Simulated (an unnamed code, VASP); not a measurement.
## Si2W: VASP beside the unnamed code

```
W Si
1.0
    -1.53282    1.53282    3.76844
     1.53282   -1.53282    3.76844
     1.53282    1.53282   -3.76844
W Si
1 2
Direct
  0.00000 0.00000 0.00000
  0.33282 0.33282 0.00000
  0.66718 0.66718 0.00000
```

Alike in both runs: task single point; functional r2SCAN; k mesh 14 × 14 × 14; no spin polarisation.

|  | VASP | unnamed code |
| --- | --- | --- |
| version | VASP 6.6.1 | unnamed code |
| potentials or method | VASP PAW PBE potentials, release 64 (W_sv, Si), cutoff 520 eV | all-electron PAW with datasets made for the crystal, scalar-relativistic |
| occupations | tetrahedron | tetrahedron-uncorrected |

|  | VASP | unnamed code | unnamed code less VASP |
| --- | --- | --- | --- |
| gap on the k mesh at the Fermi level (eV) | none | none | - |
| rms of the force components (eV/Å) | 0.006 | 0.015 | +0.0094 |

VASP's potentials were made for PBE, not for r2SCAN. Atom by atom the forces differ by 0.009 eV/Å (rms over components). A gap of «none» marks a metal or a gap that the smearing closes. The unnamed code ran all-electron here, and VASP with PAW potentials.

Neither program's run includes spin-orbit coupling.

Run times:

|  | VASP | unnamed code |
| --- | --- | --- |
| wall time | not given | 65 s |
| run on | 1 core | 1 thread |
| processor | Intel Xeon 6975P-C (Granite Rapids) | Intel Xeon 6975P-C (Granite Rapids) |
| launch command | `mpirun -np 1 vasp_std > vasp.out` | `dft run input.yaml --threads 1 --pin off --max-ram 3072MiB --backend cpu --events-out ev --progress --plain --runs-dir out` |

Each run was timed once on a shared host, so it is rough. A time includes anything else that the run computed. The unnamed code was a development build. These times show the scale of the cost.
